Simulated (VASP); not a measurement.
# Si (Fd-3m) in VASP: vibrations by perturbation theory with PBE

Aim: the vibrations by perturbation theory of Si with PBE.

All numbers are computed with VASP 6.6.1; they aren't measurements. Logs are shortened: lines on timing, memory, paths and dates and some standing lists are left out, and cuts for length are marked.

**1. The cell of the first run**

The structure is cubic, space group Fd-3m (No. 227). Conventional cell: a = 5.571 Å, b = 5.571 Å, c = 5.571 Å, α = 90.00°, β = 90.00°, γ = 90.00°. Si (site symmetry -43m) has 4 Si at 2.41 Å within 3.2 Å.

**2. Vibrations by perturbation theory, PBE**

The input, INCAR:

```
  ALGO = Normal
  EDIFF = 1E-8
  ENCUT = 500
  GGA = PE
  GGA_COMPAT = False
  IBRION = 8
  ISIF = 2
  ISMEAR = 0
  LASPH = True
  LCHARG = True
  LREAL = False
  LWAVE = False
  NELM = 120
  NSW = 1
  PREC = Accurate
  SIGMA = 0.01
```

The input, KPOINTS:

```
k-points
0
Gamma
  12 12 12
```

The input, POSCAR:

```
Si
1.0
    0.0000000000      2.7855508171      2.7855508171
    2.7855508171      0.0000000000      2.7855508171
    2.7855508171      2.7855508171      0.0000000000
Si
2
Direct
    0.0000000000      0.0000000000      0.0000000000
    0.2500000000      0.2500000000      0.2500000000
```

Potentials or basis: VASP PAW PBE potentials, release 64 (Si).

On the command line:

```console
$ cat potpaw_PBE.64/Si/POTCAR > POTCAR
$ mpirun -np 1 vasp_std > vasp.out
```

OUTCAR:

```text
EDIFF = 1E-8
   ENCUT = 500
   GGA = PE
   IBRION = 8
   ISIF = 2
   ISMEAR = 0
   LASPH = True
   LREAL = False
   NELM = 120
   NSW = 1
   PREC = Accurate

 ion  position               nearest neighbor table
   1  0.000  0.000  0.000-   2 2.41   2 2.41   2 2.41   2 2.41
   2  0.250  0.250  0.250-   1 2.41   1 2.41   1 2.41   1 2.41

  LATTYP: Found a face centered cubic cell.
 ALAT       =     5.5711016342

  Lattice vectors:

 A1 = (   0.0000000000,   2.7855508171,   2.7855508171)
 A2 = (   2.7855508171,   0.0000000000,   2.7855508171)
 A3 = (   2.7855508171,   2.7855508171,   0.0000000000)

Analysis of symmetry for initial positions (statically):
=====================================================================
 Subroutine PRICEL returns:
 Original cell was already a primitive cell.

 Routine SETGRP: Setting up the symmetry group for a
 face centered cubic supercell.

 Subroutine GETGRP returns: Found 48 space group operations
 (whereof 24 operations were pure point group operations)
 out of a pool of 48 trial point group operations.

The static configuration has the point symmetry T_d .
 The point group associated with its full space group is O_h .

Analysis of symmetry for dynamics (positions and initial velocities):
=====================================================================
 Subroutine PRICEL returns:
 Original cell was already a primitive cell.

 Routine SETGRP: Setting up the symmetry group for a
 face centered cubic supercell.

 Subroutine GETGRP returns: Found 48 space group operations
 (whereof 24 operations were pure point group operations)
 out of a pool of 48 trial point group operations.

The dynamic configuration has the point symmetry T_d .
 The point group associated with its full space group is O_h .

 Subroutine INISYM returns: Found 48 space group operations
 (whereof 24 operations are pure point group operations),
 and found     1 'primitive' translations

----------------------------------------------------------------------------------------

                                     Primitive cell

  volume of cell :      43.2278

  direct lattice vectors                    reciprocal lattice vectors
     0.000000000  2.785550817  2.785550817    -0.179497713  0.179497713  0.179497713
     2.785550817  0.000000000  2.785550817     0.179497713 -0.179497713  0.179497713
     2.785550817  2.785550817  0.000000000     0.179497713  0.179497713 -0.179497713

  length of vectors
     3.939363744  3.939363744  3.939363744     0.310899158  0.310899158  0.310899158

  position of ions in fractional coordinates (direct lattice)
     0.000000000  0.000000000  0.000000000
     0.250000000  0.250000000  0.250000000

  ion indices of the primitive-cell ions
   primitive index   ion index
                 1           1
                 2           2

----------------------------------------------------------------------------------------

 KPOINTS: k-points

Automatic generation of k-mesh.
 Grid dimensions read from file:
 generate k-points for:   12   12   12

 Generating k-lattice:

  Cartesian coordinates                     Fractional coordinates (reciprocal lattice)
    -0.014958143  0.014958143  0.014958143     0.083333333  0.000000000  0.000000000
     0.014958143 -0.014958143  0.014958143     0.000000000  0.083333333  0.000000000
     0.014958143  0.014958143 -0.014958143     0.000000000  0.000000000  0.083333333

  Length of vectors
     0.025908263  0.025908263  0.025908263

  Shift w.r.t. Gamma in fractional coordinates (k-lattice)
     0.000000000  0.000000000  0.000000000

 Subroutine IBZKPT returns following result:
 ===========================================
[... 73 lines left out ...]
   GGA     = PE    functional components
   LHFCALC =     F    Hartree Fock is set to
   AEXX    =    0.0000 exact exchange contribution
   IVDW    =     0    specifies the selected vdW correction
   LEPSILON=     F    determine dielectric tensor
   LRPA    =     F    only Hartree local field effects (RPA)
 non-spin polarized calculation
 Gauss-broadening in eV      SIGMA  =   0.01
  energy-cutoff  :      500.00
  volume of cell :       43.23
 maximum number of plane-waves:      1113
 NGX is ok and might be reduce to    30

--------------------------------------- Ionic step        1  -------------------------------------------

 number of electron       7.9999999 magnetization

 Free energy of the ion-electron system (eV)
  ---------------------------------------------------
  ext. energy  EPLUGINS =         0.00000000
  ---------------------------------------------------
  free energy    TOTEN  =       -10.81617093 eV

  energy without entropy =      -10.81617093  energy(sigma->0) =      -10.81617093

 E-fermi :   5.1664     XC(G=0):  -9.1119

 val. band max:        5.0775348373   @ k =   0.0000   0.0000   0.0000
 cond. band min:       5.7799218690   @ k =   0.4167   0.4167   0.0000
 fundamental gap:      0.7023870317
 Fermi energy:         5.1664100954

 k-point     1 :       0.0000    0.0000    0.0000
  band No.  band energies     occupation
      1      -6.3705      2.00000
      2       5.0775      2.00000
      3       5.0775      2.00000
      4       5.0775      2.00000
      5       7.5912      0.00000
      6       7.6084      0.00000
      7       7.6084      0.00000
      8       7.6084      0.00000
[... 243 lines left out ...]
 k-point    24 :      -0.4167    0.1667    0.0000
  band No.  band energies     occupation
      1      -3.9664      2.00000
      2      -1.3952      2.00000
      3       2.2644      2.00000
      4       3.5913      2.00000
      5       7.2007      0.00000
      6       8.9784      0.00000
      7       9.4175      0.00000
      8      12.7526      0.00000

 [... further k-points ...]

------------------------ aborting loop because EDIFF is reached ----------------------------------------

  FORCE on cell =-STRESS in cart. coord.  units (eV):
  Direction    XX          YY          ZZ          XY          YZ          ZX
  --------------------------------------------------------------------------------------
  -------------------------------------------------------------------------------------
  Total       -1.1839089     -1.1839089     -1.1839089      0.0000000      0.0000000      0.0000000
  in kB      -43.8798972    -43.8798972    -43.8798972      0.0000000      0.0000000      0.0000000
  external PRESSURE =     -43.8798972 kB  Pullay stress =       0.0000000 kB

 VOLUME and BASIS-vectors are now :
 -----------------------------------------------------------------------------
  energy-cutoff  :      500.00
  volume of cell :       43.23
      direct lattice vectors                 reciprocal lattice vectors
     0.000000000  2.785550817  2.785550817    -0.179497713  0.179497713  0.179497713
     2.785550817  0.000000000  2.785550817     0.179497713 -0.179497713  0.179497713
     2.785550817  2.785550817  0.000000000     0.179497713  0.179497713 -0.179497713

 POSITION                                       TOTAL-FORCE (eV/Angst)
 -----------------------------------------------------------------------------------
      0.00000      0.00000      0.00000        -0.000000     -0.000000     -0.000000
      1.39278      1.39278      1.39278         0.000000      0.000000      0.000000
 -----------------------------------------------------------------------------------
    total drift:                               -0.000000     -0.000000     -0.000000

  FREE ENERGIE OF THE ION-ELECTRON SYSTEM (eV)
  ---------------------------------------------------
  free  energy   TOTEN  =       -10.8161709290 eV

  energy  without entropy=      -10.8161709290  energy(sigma->0) =      -10.81617093

[... ionic steps 2 to 3 ...]

--------------------------------------- Ionic step        4  -------------------------------------------

 Free energy of the ion-electron system (eV)
  ---------------------------------------------------
  ---------------------------------------------------
  free energy    TOTEN  =        -0.01718528 eV

  energy without entropy =       -0.01718528

------------------------ aborting loop because EDIFF is reached ----------------------------------------

 INTERNAL STRAIN TENSOR  FOR ION    1  DIRECTION 1   (eV/Angst):
 -----------------------------------------------------------------------------
    -0.00577  0.00000  0.00000
     0.00000  0.00361  6.56917
     0.00000  6.56917  0.00361

 INTERNAL STRAIN TENSOR FOR ION    2 for displacements in x,y,z  (eV/Angst):
          X           Y           Z          XY          YZ          ZX
  --------------------------------------------------------------------------------
  x    -0.00000     0.00000     0.00000     0.00000    -6.56917     0.00000
  y     0.00000     0.00000     0.00000     0.00000     0.00000    -6.56917
  z     0.00000     0.00000    -0.00000    -6.56917     0.00000     0.00000

 SECOND DERIVATIVES (NOT SYMMETRIZED)
 ------------------------------------
               1X          1Y          1Z          2X          2Y          2Z
  1X   -11.684117    0.000000    0.000000   11.684117    0.000000    0.000000
  1Y     0.000000  -11.684117    0.000000    0.000000   11.684117    0.000000
  1Z     0.000000    0.000000  -11.684117    0.000000    0.000000   11.684117
  2X    11.684117    0.000000    0.000000  -11.684117    0.000000    0.000000
  2Y     0.000000   11.684117    0.000000    0.000000  -11.684117    0.000000
  2Z     0.000000    0.000000   11.684117    0.000000    0.000000  -11.684117

 Eigenvectors and eigenvalues of the dynamical matrix
 ----------------------------------------------------

   1 f  =   14.260227 THz    89.599652 2PiTHz  475.669988 cm-1    58.975536 meV
             X         Y         Z           dx          dy          dz
      0.000000  0.000000  0.000000     0.000000   -0.707107    0.000000
      1.392775  1.392775  1.392775     0.000000    0.707107    0.000000
[... 21 lines left out ...]
   6 f  =    0.000000 THz     0.000000 2PiTHz    0.000000 cm-1     0.000000 meV
             X         Y         Z           dx          dy          dz
      0.000000  0.000000  0.000000     0.000000    0.000000    0.707107
      1.392775  1.392775  1.392775     0.000000    0.000000    0.707107

--------------------------------------------------------------------------------------------------------

 ELASTIC MODULI CONTR FROM IONIC RELAXATION (kBar)
 Direction    XX          YY          ZZ          XY          YZ          ZX
 --------------------------------------------------------------------------------
 XX          -0.0000     -0.0000      0.0000      0.0000     -0.0000      0.0000
 YY          -0.0000     -0.0000     -0.0000      0.0000      0.0000      0.0000
 ZZ           0.0000     -0.0000     -0.0000     -0.0000      0.0000      0.0000
 XY           0.0000      0.0000     -0.0000   -136.8901      0.0000      0.0000
 YZ          -0.0000      0.0000      0.0000      0.0000   -136.8901      0.0000
 ZX           0.0000      0.0000      0.0000      0.0000      0.0000   -136.8901
 --------------------------------------------------------------------------------
```

Wall time 2.3 min (1 thread of Intel Xeon 8481C, shared host); peak memory 0.31 GiB.

What came out:

```yaml
Highest_phonon_frequency_at_Γ: 476 cm⁻¹
```

Phonon frequencies in cm⁻¹ (negative: imaginary):
```
              q point        frequencies
(0.000, 0.000, 0.000)  0 0 0 476 476 476
```

Caveat: the cell stands under pressure or tension, which shifts response properties.
